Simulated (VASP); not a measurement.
# Cu3AgIr2Pd4Pt2 in VASP: relaxation of cell and atoms with PBE

Aim: the relaxation of cell and atoms of Cu3AgIr2Pd4Pt2 with PBE.

Everything below comes from runs of VASP 6.6.1. Logs are shortened: lines on timing, memory, paths and dates and some standing lists are left out, and cuts for length are marked.

**1. The cell of the first run**

The typed cell holds 12 atoms: a = 5.445 Å, b = 5.524 Å, c = 6.711 Å, α = 90.13°, β = 90.00°, γ = 119.53°.

**2. Relaxation of cell and atoms, PBE**

INCAR reads:

```
ALGO     = Normal         # electronic algorithm
EDIFF    = 1E-7           # SCF threshold, eV
EDIFFG   = -0.04          # ionic threshold
ENCUT    = 600            # plane-wave cutoff, eV
GGA      = PE             # functional
GGA_COMPAT= False        
IBRION   = 2              # ionic algorithm
ISIF     = 3              # what is computed and relaxed
ISMEAR   = 0              # smearing method
ISYM     = 0            
LASPH    = True           # aspherical terms in the spheres
LCHARG   = False          # write CHGCAR
LREAL    = False          # projectors in reciprocal space
LWAVE    = False          # write WAVECAR
NELM     = 120            # most SCF steps
NELMIN   = 4            
NSW      = 45             # ionic steps
PREC     = Accurate       # precision mode
SIGMA    = 0.1            # smearing width, eV
```

KPOINTS reads:

```
k-points
0
Gamma
  4 4 3
```

POSCAR reads:

```
Cu3AgIr2Pd4Pt2
1.0
   -3.8504139973     -3.8504413283     -0.0000196080
   -0.0334954667      3.8839564030      3.9279869090
   -3.8708878489      3.8708955719     -3.8814306112
Cu Pd Ag Ir Pt
3 4 1 2 2
Direct
    0.9941023099      0.9859267031      0.9949010467
    0.5112887326      0.5042183374      0.9943729107
    0.9952294173      0.5042600409      0.9943709450
    0.8387149695      0.1730518336      0.6762190484
    0.3366279873      0.1730450545      0.6762242507
    0.6657419188      0.8287722845      0.3338509085
    0.1653286362      0.8287799335      0.3338473163
    0.1659040787      0.3295217477      0.3167984357
    0.8338048330      0.6652968892      0.6629665150
    0.3395631378      0.6768166116      0.6846876114
    0.4980475712      0.9937700830      0.0066896736
    0.6692823826      0.3362668652      0.3235504889
```

Potentials or basis: VASP PAW PBE potentials, release 64 (Cu, Pd, Ag, Ir, Pt).

The run is started by

```bash
$ cat potpaw_PBE.64/Cu/POTCAR potpaw_PBE.64/Pd/POTCAR potpaw_PBE.64/Ag/POTCAR potpaw_PBE.64/Ir/POTCAR potpaw_PBE.64/Pt/POTCAR > POTCAR
$ mpirun -np 1 vasp_std > vasp.out
```

OUTCAR:

```text
EDIFF = 1E-7
   EDIFFG = -0.04
   ENCUT = 600
   GGA = PE
   IBRION = 2
   ISIF = 3
   ISMEAR = 0
   ISYM = 0
   LASPH = True
   LREAL = False
   NELM = 120
   NELMIN = 4
   NSW = 45
   PREC = Accurate

 ion  position               nearest neighbor table
   1  0.994  0.986  0.995-   3 2.66   2 2.66   4 2.69   5 2.69   9 2.71   8 2.72  11 2.72  11 2.72
                             6 2.76   7 2.76
   2  0.511  0.504  0.994-   3 2.64  10 2.64   5 2.66   1 2.66  12 2.70   9 2.70   8 2.71  11 2.74
                             6 2.76  11 2.79
   3  0.995  0.504  0.994-   2 2.64  10 2.64   4 2.66   1 2.66  12 2.70   9 2.70   8 2.71  11 2.74
                             7 2.76  11 2.79
   4  0.839  0.173  0.676-   3 2.66   1 2.69   5 2.71   5 2.73   9 2.73  11 2.75  10 2.75  10 2.78
                             9 2.79   6 2.83  12 2.85   8 2.87
   5  0.337  0.173  0.676-   2 2.66   1 2.69   4 2.71   4 2.73   9 2.73  11 2.75  10 2.75  10 2.78
                             9 2.79   7 2.83  12 2.85   8 2.87
   6  0.666  0.829  0.334-  11 2.70   9 2.71   7 2.72   7 2.72  12 2.73   1 2.76   2 2.76   8 2.76
                             8 2.77  12 2.79  10 2.82   4 2.83
   7  0.165  0.829  0.334-  11 2.70   9 2.71   6 2.72   6 2.72  12 2.73   1 2.76   3 2.76   8 2.76
                             8 2.77  12 2.79  10 2.82   5 2.83
   8  0.166  0.330  0.317-   2 2.71   3 2.71   1 2.72  12 2.72  12 2.72   6 2.76   7 2.76   6 2.77
                             7 2.77   4 2.87   5 2.87  10 2.98
   9  0.834  0.665  0.663-   3 2.70   2 2.70   1 2.71   7 2.71   6 2.71  10 2.73  10 2.73   4 2.73
                             5 2.73  12 2.77   5 2.79   4 2.79
  10  0.340  0.677  0.685-  11 2.64   2 2.64   3 2.64   9 2.73   9 2.73   4 2.75   5 2.75   4 2.78
                             5 2.78   6 2.82   7 2.82   8 2.98
  11  0.498  0.994  0.007-  10 2.64  12 2.69   6 2.70   7 2.70   1 2.72   1 2.72   3 2.74   2 2.74
                             4 2.75   5 2.75   2 2.79   3 2.79
  12  0.669  0.336  0.324-  11 2.69   2 2.70   3 2.70   8 2.72   8 2.72   7 2.73   6 2.73   9 2.77
                             7 2.79   6 2.79   4 2.85   5 2.85

IMPORTANT INFORMATION: All symmetrisations will be switched off!
NOSYMM: (Re-)initialisation of all symmetry stuff for point group C_1.

----------------------------------------------------------------------------------------

                                     Primitive cell

  volume of cell :     175.6365

  direct lattice vectors                    reciprocal lattice vectors
    -3.850413997 -3.850441328 -0.000019608    -0.172402252 -0.087309893  0.084861057
    -0.033495467  3.883956403  3.927986909    -0.085092186  0.085090717  0.169720821
    -3.870887849  3.870895572 -3.881430611    -0.086111963  0.086111789 -0.085880835

  length of vectors
     5.445327022  5.524067382  6.710671267     0.211061491  0.208053520  0.149016873

  position of ions in fractional coordinates (direct lattice)
     0.994102310  0.985926703  0.994901047
     0.511288733  0.504218337  0.994372911
     0.995229417  0.504260041  0.994370945
     0.838714970  0.173051834  0.676219048
     0.336627987  0.173045055  0.676224251
     0.665741919  0.828772284  0.333850908
     0.165328636  0.828779934  0.333847316
     0.165904079  0.329521748  0.316798436
     0.833804833  0.665296889  0.662966515
     0.339563138  0.676816612  0.684687611
     0.498047571  0.993770083  0.006689674
     0.669282383  0.336266865  0.323550489

  ion indices of the primitive-cell ions
   primitive index   ion index
                 1           1
                 2           2
                 3           3
                 4           4
                 5           5
                 6           6
                 7           7
                 8           8
                 9           9
                10          10
                11          11
                12          12

----------------------------------------------------------------------------------------

 KPOINTS: k-points

Automatic generation of k-mesh.
 Grid dimensions read from file:
 generate k-points for:    4    4    3

 Generating k-lattice:

  Cartesian coordinates                     Fractional coordinates (reciprocal lattice)
    -0.043100563 -0.021827473  0.021215264     0.250000000  0.000000000  0.000000000
    -0.021273046  0.021272679  0.042430205     0.000000000  0.250000000  0.000000000
    -0.028703988  0.028703930 -0.028626945    -0.000000000  0.000000000  0.333333333

  Length of vectors
     0.052765373  0.052013380  0.049672291

  Shift w.r.t. Gamma in fractional coordinates (k-lattice)
     0.000000000  0.000000000  0.000000000

 Subroutine IBZKPT returns following result:
 ===========================================

 Found     26 irreducible k-points:

 Following reciprocal coordinates:
            Coordinates               Weight
  0.000000  0.000000  0.000000      1.000000
  0.250000  0.000000  0.000000      2.000000
  0.250000 -0.250000  0.000000      2.000000
  0.500000  0.000000  0.000000      1.000000
  0.500000  0.500000 -0.000000      1.000000
  0.000000  0.250000  0.000000      2.000000
[... 16 lines left out ...]
  0.000000  0.500000  0.333333      2.000000
  0.250000  0.500000  0.333333      2.000000
 [... further k-points ...]
   k-points           NKPTS =     26   k-points in BZ     NKDIM =     26   number of bands    NBANDS=     73
   number of dos      NEDOS =    301   number of ions     NIONS =     12
   total plane-waves  NPLWV = 124416
   dimension x,y,z NGX =    48 NGY =   48 NGZ =   54
   dimension x,y,z NGXF=    96 NGYF=   96 NGZF=  108
   ions per type =               3   4   1   2   2
   NGX,Y,Z   is equivalent  to a cutoff of  14.65, 14.45, 13.38 a.u.
   NGXF,Y,Z  is equivalent  to a cutoff of  29.31, 28.89, 26.76 a.u.
 SYSTEM =  unknown system
   PREC   = accura    normal or accurate (medium, high low for compatibility)
   ISTART =      0    job   : 0-new  1-cont  2-samecut
   ICHARG =      2    charge: 1-file 2-atom 10-const
   ISPIN  =      1    spin polarized calculation?
   LNONCOLLINEAR =      F non collinear calculations
   LSORBIT =      F    spin-orbit coupling
   LASPH  =      T    aspherical Exc in radial PAW
   ENCUT  =  600.0 eV  44.10 Ry    6.64 a.u.  10.88 11.03 13.40*2*pi/ulx,y,z
   NELM   =    120;   NELMIN=  4; NELMDL= -5     # of ELM steps
   EDIFF  = 0.1E-06   stopping-criterion for ELM
   LREAL  =      F    real-space projection
   EDIFFG = -.4E-01   stopping-criterion for IOM
   NSW    =     45    number of steps for IOM
   IBRION =      2    ionic relax: 0-MD 1-quasi-New 2-CG
   NFREE  =      1    steps in history (QN), initial steepest desc. (CG)
   ISIF   =      3    stress and relaxation
   ISYM   =      0    0-nonsym 1-usesym 2-fastsym
   POTIM  = 0.5000    time-step for ionic-motion
   TEBEG  =    0.0;   TEEND  =   0.0 temperature during run
   PSTRESS=    0.0 pullay stress
   NELECT =     122.0000    total number of electrons
   NUPDOWN=      -1.0000    fix difference up-down
   EMIN   =  10.00;   EMAX   =-10.00  energy-range for DOS
   EFERMI =   0.00;   METHOD = LEGACY
   ISMEAR =     0;   SIGMA  =   0.10  broadening in eV -4-tet -1-fermi 0-gaus
   EFERMI_NEDOS =   21; number of points for ismear=-14 and -15
   IALGO  =     38    algorithm
   IMIX   =      4    mixing-type and parameters
     AMIX     =   0.40;   BMIX     =  1.00
     AMIX_MAG =   1.60;   BMIX_MAG =  1.00
  volume/ion in A,a.u.               =      14.64        98.77
  Fermi-wavevector in a.u.,A,eV,Ry     =   1.449850  2.739820 28.600342  2.102066
  Thomas-Fermi vector in A             =   2.567530
   LORBIT       =      0    0 simple, 1 ext, 2 COOP (PROOUT), +10 PAW based schemes
   GGA     = PE    functional components
   LHFCALC =     F    Hartree Fock is set to
   AEXX    =    0.0000 exact exchange contribution
   IVDW    =     0    specifies the selected vdW correction
   LEPSILON=     F    determine dielectric tensor
   LRPA    =     F    only Hartree local field effects (RPA)
 conjugate gradient relaxation of ions
 non-spin polarized calculation
 Gauss-broadening in eV      SIGMA  =   0.10
  energy-cutoff  :      600.00
  volume of cell :      175.64
 maximum number of plane-waves:      5882
 NGX is ok and might be reduce to    48

--------------------------------------- Ionic step        1  -------------------------------------------

 number of electron     121.9999995 magnetization

 Free energy of the ion-electron system (eV)
  ---------------------------------------------------
  ext. energy  EPLUGINS =         0.00000000
  ---------------------------------------------------
  free energy    TOTEN  =       -64.25986941 eV

  energy without entropy =      -64.19520610  energy(sigma->0) =      -64.22753775

------------------------ aborting loop because EDIFF is reached ----------------------------------------

  FORCE on cell =-STRESS in cart. coord.  units (eV):
  Direction    XX          YY          ZZ          XY          YZ          ZX
  --------------------------------------------------------------------------------------
  -------------------------------------------------------------------------------------
  Total        0.1842993      0.1836200      0.2729906      0.2739076     -0.0766007      0.0756022
  in kB        1.6812003      1.6750035      2.4902530      2.4986177     -0.6987611      0.6896519
  external PRESSURE =       1.9488190 kB  Pullay stress =       0.0000000 kB
[... 215 lines left out ...]
  energy  without entropy=      -64.2062248376  energy(sigma->0) =      -64.23786505

--------------------------------------- Ionic step        6  -------------------------------------------

 number of electron     121.9999991 magnetization

 Free energy of the ion-electron system (eV)
  ---------------------------------------------------
  ext. energy  EPLUGINS =         0.00000000
  ---------------------------------------------------
  free energy    TOTEN  =       -64.27070798 eV

  energy without entropy =      -64.20788642  energy(sigma->0) =      -64.23929720

 E-fermi :   8.8639     XC(G=0): -12.9735

 val. band max:        8.8630155115   @ k =  -0.2500   0.0000   0.3333
 cond. band min:       8.8669741087   @ k =   0.2500   0.2500  -0.3333
 fundamental gap:      0.0039585972
 Fermi energy:         8.8638817359

 k-point     1 :       0.0000    0.0000    0.0000
  band No.  band energies     occupation
      1       0.2921      2.00000
      2       2.4832      2.00000
      3       2.8759      2.00000
      4       2.8816      2.00000
      5       3.0236      2.00000
      6       3.1505      2.00000
[... 1813 lines left out ...]
     72      14.3979      0.00000
     73      15.3401      0.00000

 [... further k-points ...]

------------------------ aborting loop because EDIFF is reached ----------------------------------------

  FORCE on cell =-STRESS in cart. coord.  units (eV):
  Direction    XX          YY          ZZ          XY          YZ          ZX
  --------------------------------------------------------------------------------------
  -------------------------------------------------------------------------------------
  Total        0.0623858      0.0622688      0.0852267     -0.0293249      0.0047039     -0.0047032
  in kB        0.5681296      0.5670643      0.7761347     -0.2670538      0.0428369     -0.0428306
  external PRESSURE =       0.6371095 kB  Pullay stress =       0.0000000 kB
[... 27 lines left out ...]
  FREE ENERGIE OF THE ION-ELECTRON SYSTEM (eV)
  ---------------------------------------------------
  free  energy   TOTEN  =       -64.2707079802 eV

  energy  without entropy=      -64.2078864166  energy(sigma->0) =      -64.23929720

 reached required accuracy - stopping structural energy minimisation
```

Run time: 88 min. Hardware: 1 thread of Intel Xeon Platinum 8259CL at 2.50GHz (Skylake/Cascade Lake), shared host; peak memory 0.65 GiB.

Results:

```yaml
Free_energy: -64.2707 eV
Relaxed_volume: 14.66 Å³/atom
Relaxed_cell: a = 5.451 Å, b = 5.522 Å, c = 6.721 Å, α = 90.28°, β = 90.00°, γ = 119.58°
Space_group_after_relaxing_to_0.1_Å: Cm (No. 8)
Energy_gained_by_relaxing: 0.9 meV/atom
Ionic_steps: 6
Pressure_after_relaxing: 0.1 GPa
Largest_force_after_relaxing: 0.030 eV/Å
Band_gap_on_the_k_mesh: zero (bands 61 and 62 overlap by 0.41 eV)
```

Forces in eV/Å, atoms in the order of the input:
```
Cu   0.019 -0.019 -0.014
Cu  -0.003 -0.015  0.000
Cu   0.015  0.003  0.000
Pd   0.005  0.003 -0.019
Pd  -0.003 -0.005 -0.019
Pd  -0.010  0.000  0.028
Pd   0.000  0.010  0.028
Ag  -0.020  0.020  0.002
Ir   0.001 -0.001 -0.019
Ir  -0.002  0.002 -0.017
Pt   0.003 -0.003  0.001
Pt  -0.004  0.004  0.029
```

Step by step:
```csv
step,energy change (eV),largest force (eV/Å),pressure (GPa),volume (Å³)
1,0.0000,0.3734,0.19,175.64
2,-0.0071,0.1885,-0.23,176.09
3,-0.0080,0.1008,-0.45,176.32
4,-0.0089,0.0689,0.65,175.40
5,-0.0096,0.0633,0.21,175.77
6,-0.0108,0.0301,0.06,175.93
```

Final structure:
```xyz
12
Lattice="-3.8543 -3.8543 0.0000 -0.0255 3.8799 3.9289 -3.8727 3.8727 -3.8959" Properties=species:S:1:pos:R:3 pbc="T T T"
Cu   -7.7111    3.8480   -0.0073
Cu   -5.8349    3.8386   -1.8979
Cu   -7.7018    1.9717   -1.8978
Pd   -5.8611    0.0578   -1.9575
Pd   -3.9210    1.9979   -1.9576
Pd   -3.8845    1.9467    1.9595
Pd   -1.9555    3.8756    1.9595
Ag   -1.8743    1.8655    0.0638
Ir   -5.7728    1.9096    0.0509
Ir   -3.9851    3.9762   -0.0193
Pt   -1.9738    1.9650    3.8723
Pt   -3.8386   -0.0246    0.0671
```

Caveat: spin-orbit coupling is left out, which moves the levels of the heavy elements.
